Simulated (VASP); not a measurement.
# AcC (P-6m2) in VASP: further runs, part 2 of 2

VASP 6.6.1. Earlier steps stand in the parts before.

## 3. Relaxation of shape and atoms at fixed volume, PBEsol

The input, INCAR:

```
SYSTEM = AcC
PREC = Accurate ; ENCUT = 600
EDIFF = 1E-6 ; ISMEAR = 0
SIGMA = 0.05 ; LREAL = .FALSE.
LASPH = .TRUE. ; NELM = 100
ALGO = Fast ; ISIF = 4
LWAVE = .FALSE. ; LCHARG = .FALSE.
GGA = PS ; IBRION = 2
NSW = 60 ; EDIFFG = -0.01
```

The input, KPOINTS:

```
Automatic mesh
0
G
  10 10 10
  0 0 0
```

The input, POSCAR:

```
AcC
1.0
    3.7637887097     -0.0000000001      0.0000000000
   -1.8818943547      3.2595366371      0.0000000000
    0.0000000000      0.0000000000      3.4092006016
Ac C
1 1
Direct
    0.0000000000      0.0000000000      0.0000000000
    0.6666666667      0.3333333333      0.5000000000
```

Potentials or basis: VASP PAW PBE potentials, release 64 (Ac, C).

Started as:

```
$ cat potpaw_PBE.64/Ac/POTCAR potpaw_PBE.64/C/POTCAR > POTCAR
$ mpirun -np 1 vasp_std > vasp.out
```

OUTCAR:

```text
SYSTEM = AcC
   PREC = Accurate
   ENCUT = 600
   EDIFF = 1E-6
   ISMEAR = 0
   LREAL = .FALSE.
   LASPH = .TRUE.
   NELM = 100
   ISIF = 4
   GGA = PS
   IBRION = 2
   NSW = 60
   EDIFFG = -0.01

 ion  position               nearest neighbor table
   1  0.000  0.000  0.000-   2 2.76   2 2.76   2 2.76   2 2.76   2 2.76   2 2.76
   2  0.667  0.333  0.500-   1 2.76   1 2.76   1 2.76   1 2.76   1 2.76   1 2.76

  LATTYP: Found a hexagonal cell.
 ALAT       =     3.7637887097
 C/A-ratio  =     0.9057895819

  Lattice vectors:

 A1 = (   3.7637887097,  -0.0000000001,   0.0000000000)
 A2 = (  -1.8818943547,   3.2595366371,   0.0000000000)
 A3 = (   0.0000000000,   0.0000000000,   3.4092006016)

[... 257 lines left out ...]

 E-fermi :   6.8366     XC(G=0): -10.8831

 val. band max:        6.8352840362   @ k =   0.2000   0.2000   0.0000
 cond. band min:       6.8391692495   @ k =   0.4000   0.2000   0.0000
 fundamental gap:      0.0038852134
 Fermi energy:         6.8366303319

 k-point     1 :       0.0000    0.0000    0.0000
  band No.  band energies     occupation
      1     -27.2633      2.00000
      2      -6.4172      2.00000
      3      -6.4172      2.00000
      4      -6.0850      2.00000
      5      -2.4567      2.00000
      6       5.9963      2.00000
      7       5.9963      2.00000
      8       6.7879      1.83197
      9       8.0567      0.00000
     10       8.8753      0.00000
     11      11.9695      0.00000
[... 309 lines left out ...]
 k-point    24 :       0.4000    0.1000    0.1000
  band No.  band energies     occupation
      1     -27.1035      2.00000
      2      -8.4212      2.00000
      3      -6.9830      2.00000
      4      -6.1032      2.00000
      5      -0.5353      2.00000
      6       4.6538      2.00000
      7       6.4648      2.00000
      8       6.9954      0.00001
      9       8.1430      0.00000
     10      11.1178      0.00000
     11      12.0220      0.00000

 [... further k-points ...]
[... 5 lines left out ...]
  --------------------------------------------------------------------------------------
  -------------------------------------------------------------------------------------
  Total       -0.0875829     -0.0875829     -0.0929738     -0.0000000     -0.0000000      0.0000000
  in kB       -3.3550303     -3.3550303     -3.5615376     -0.0000000     -0.0000000      0.0000000
  external PRESSURE =      -3.4238661 kB  Pullay stress =       0.0000000 kB
[... 17 lines left out ...]
  FREE ENERGIE OF THE ION-ELECTRON SYSTEM (eV)
  ---------------------------------------------------
  free  energy   TOTEN  =       -12.6987775805 eV

  energy  without entropy=      -12.6942109711  energy(sigma->0) =      -12.69649428

 reached required accuracy - stopping structural energy minimisation
```

Run time: 91 s. Hardware: 1 thread of AMD EPYC 9R14 (Zen 4), shared host; peak memory 0.2 GiB.

Results:

```yaml
Free_energy: -12.6988 eV
Energy_gained_by_relaxing: 0.3 meV/atom
Ionic_steps: 3
Pressure_after_relaxing: -0.3 GPa
Band_gap_on_the_k_mesh: zero (an odd number of electrons rules out a gap without spin polarisation)
```

The path:
```tsv
step	energy change (eV)	largest force (eV/Å)	pressure (GPa)	volume (Å³)
1	0.0000	0.0000	-0.36	41.82
2	-0.0005	0.0000	-0.36	41.82
3	-0.0005	0.0000	-0.34	41.82
```

Final structure:
```
CELL_PARAMETERS angstrom
3.77295 0.00000 0.00000
-1.88647 3.26747 0.00000
0.00000 0.00000 3.39267
ATOMIC_POSITIONS crystal
Ac 0.00000 0.00000 0.00000
C 0.66667 0.33333 0.50000
```

Levels at points of the mesh, in eV from the Fermi level:
| k point | band 5 | band 6 | band 7 | band 8 | band 9 | band 10 | band 11 |
| --- | --- | --- | --- | --- | --- | --- | --- |
| (0.00, 0.00, 0.00) | -9.29 | -0.84 | -0.84 | -0.05 | 1.22 | 2.04 | 5.13 |
| (0.50, 0.00, 0.00) | -7.46 | -2.19 | -0.30 | 0.49 | 0.56 | 4.72 | 5.58 |
| (0.00, 0.00, 0.50) | -6.48 | -3.24 | -0.59 | -0.59 | 3.17 | 3.49 | 3.49 |
| (0.50, 0.00, 0.50) | -8.54 | -1.89 | -1.56 | -1.05 | 3.83 | 5.29 | 5.95 |

Caveat: the PAW data sets were made with another functional, which shifts forces and pressure a little; spin-orbit coupling is left out, which moves the levels of the heavy elements; an odd number of electrons without spin polarisation forces a metal; a magnetic or distorted state may lie lower.

## 4. Single point, PBEsol

This run uses another cell than the first one, of 22.64 Å³/atom.

The input, INCAR:

```
SYSTEM = AcC
PREC     = Accurate       ! precision mode
ENCUT    = 520            ! plane-wave cutoff, eV
EDIFF    = 1E-6           ! SCF threshold, eV
ISMEAR   = 0              ! smearing method
SIGMA    = 0.05           ! smearing width, eV
LREAL    = .FALSE.        ! projectors in reciprocal space
LASPH    = .TRUE.         ! aspherical terms in the spheres
NELM     = 100            ! most SCF steps
ALGO     = Normal         ! electronic algorithm
ISIF     = 2              ! what is computed and relaxed
LWAVE    = .FALSE.        ! write WAVECAR
LCHARG   = .FALSE.        ! write CHGCAR
GGA      = PS             ! functional
NBANDS   = 14             ! bands
```

The input, KPOINTS:

```
regular mesh
0
G
  6 6 6
  0 0 0
```

The input, POSCAR:

```
AcC
1.0
    3.7697380864      0.0000000000      0.0000000000
   -1.8848690431      3.2646889484      0.0000000000
    0.0000000000      0.0000000000      3.6790776039
Ac C
1 1
Direct
    0.0000000000      0.0000000000      0.0000000000
    0.6666666667      0.3333333333      0.5000000000
```

Started as:

```
$ cat potpaw_PBE.64/Ac/POTCAR potpaw_PBE.64/C/POTCAR > POTCAR
$ mpirun -np 1 vasp_std > vasp.out
```

It took 13 s on 1 thread of AMD EPYC 9R14 (Zen 4), shared host; peak memory 0.15 GiB.

Results (log left out):

- Free energy: -12.5626 eV
- Pressure: -6.4 GPa
- Band gap on the k mesh: zero (an odd number of electrons rules out a gap without spin polarisation)

Stress tensor (GPa, compression positive):
```
 -2.67   0.00   0.00
  0.00  -2.67   0.00
  0.00   0.00 -13.93
```

Levels at points of the mesh, in eV from the Fermi level:
```csv
k point,band 4,band 5,band 6,band 7,band 8,band 9,band 10,band 11,band 12,band 13
"(0.00, 0.00, 0.00)",-13.35,-9.10,-0.38,-0.38,-0.11,0.89,2.22,4.95,4.95,6.34
"(0.50, 0.00, 0.00)",-13.20,-7.49,-2.28,-0.70,0.44,0.57,4.86,5.08,5.53,6.17
"(0.00, 0.00, 0.50)",-13.18,-6.65,-3.12,-0.10,-0.10,2.84,3.22,3.22,4.78,4.78
"(0.50, 0.00, 0.50)",-13.57,-8.31,-1.80,-1.05,-0.99,3.35,4.83,5.68,6.24,6.42
```

Caveat: the stress differs along the axes, from -14 to -3 GPa; the PAW data sets were made with another functional, which shifts forces and pressure a little; spin-orbit coupling is left out, which moves the levels of the heavy elements; an odd number of electrons without spin polarisation forces a metal; a magnetic or distorted state may lie lower.

## 5. Single point, PBEsol

This run uses another cell than the first one, of 20.80 Å³/atom.

The input, INCAR:

```
PREC = Accurate
ENCUT = 520
EDIFF = 1E-6
ISMEAR = 0
SIGMA = 0.05
LREAL = False
LASPH = True
NELM = 100
ALGO = Normal
ISIF = 2
LWAVE = False
LCHARG = True
GGA = PS
LELF = True
LVHAR = True
NBANDS = 14
```

The input, KPOINTS:

```
regular mesh
0
Gamma
  10 10 10
```

The input, POSCAR:

```
AcC
1.0
    3.7652606498     -0.0000000001      0.0000000000
   -1.8826303248      3.2608113746      0.0000000000
    0.0000000000      0.0000000000      3.3875291005
Ac C
1 1
Direct
    0.0000000000      0.0000000000      0.0000000000
    0.6666666667      0.3333333333      0.5000000000
```

Started as:

```
$ cat potpaw_PBE.64/Ac/POTCAR potpaw_PBE.64/C/POTCAR > POTCAR
$ mpirun -np 1 vasp_std > vasp.out
```

Wall time 32 s (1 thread of AMD EPYC 9R14 (Zen 4), shared host); peak memory 0.18 GiB.

The run converged. Its results:

```yaml
Free_energy: -12.6988 eV
Pressure: 0.1 GPa
Band_gap_on_the_k_mesh: zero (an odd number of electrons rules out a gap without spin polarisation)
```

Levels at points of the mesh, in eV from the Fermi level:
| k point | band 6 | band 7 | band 8 | band 9 | band 10 | band 11 |
| --- | --- | --- | --- | --- | --- | --- |
| (0.00, 0.00, 0.00) | -0.85 | -0.85 | -0.06 | 1.22 | 2.04 | 5.14 |
| (0.50, 0.00, 0.00) | -2.19 | -0.31 | 0.48 | 0.56 | 4.73 | 5.58 |
| (0.00, 0.00, 0.50) | -3.25 | -0.60 | -0.60 | 3.17 | 3.50 | 3.50 |
| (0.50, 0.00, 0.50) | -1.90 | -1.57 | -1.05 | 3.86 | 5.31 | 5.95 |

Caveat: the PAW data sets were made with another functional, which shifts forces and pressure a little; spin-orbit coupling is left out, which moves the levels of the heavy elements; an odd number of electrons without spin polarisation forces a metal; a magnetic or distorted state may lie lower.

## 6. Summary

| task | cell | k mesh | cutoff (eV) | gap on the mesh (eV) | pressure (GPa) |
| --- | --- | --- | --- | --- | --- |
| single point | a = 3.775, b = 3.775, c = 3.389 Å, angles 90.0, 90.0, 120.0°, 2 atoms | 10 × 10 × 10 | 520 | none | -0.3 |
| relaxation of shape and atoms at fixed volume | relaxed from a = 3.764, b = 3.764, c = 3.409 Å, angles 90.0, 90.0, 120.0°, 2 atoms | 10 × 10 × 10 | 600 | none | -0.3 |
| single point | a = 3.770, b = 3.770, c = 3.679 Å, angles 90.0, 90.0, 120.0°, 2 atoms | 6 × 6 × 6 | 520 | none | -6.4 |
| single point | a = 3.765, b = 3.765, c = 3.388 Å, angles 90.0, 90.0, 120.0°, 2 atoms | 10 × 10 × 10 | 520 | none | 0.1 |

Alike in all rows: level PBEsol; potentials or basis VASP PAW PBE potentials, release 64 (Ac, C); no spin polarisation; smearing gaussian 0.05 eV.

Caveats: the PAW data sets were made with another functional, which shifts forces and pressure a little; spin-orbit coupling is left out, which moves the levels of the heavy elements; an odd number of electrons without spin polarisation forces a metal; a magnetic or distorted state may lie lower; the stress differs along the axes, from -14 to -3 GPa (at least some runs).

Total energies depend on the potentials used, so only differences within one code and one set of settings carry meaning.

The gap in the log of VASP goes by the Fermi energy; the results here count the filled bands.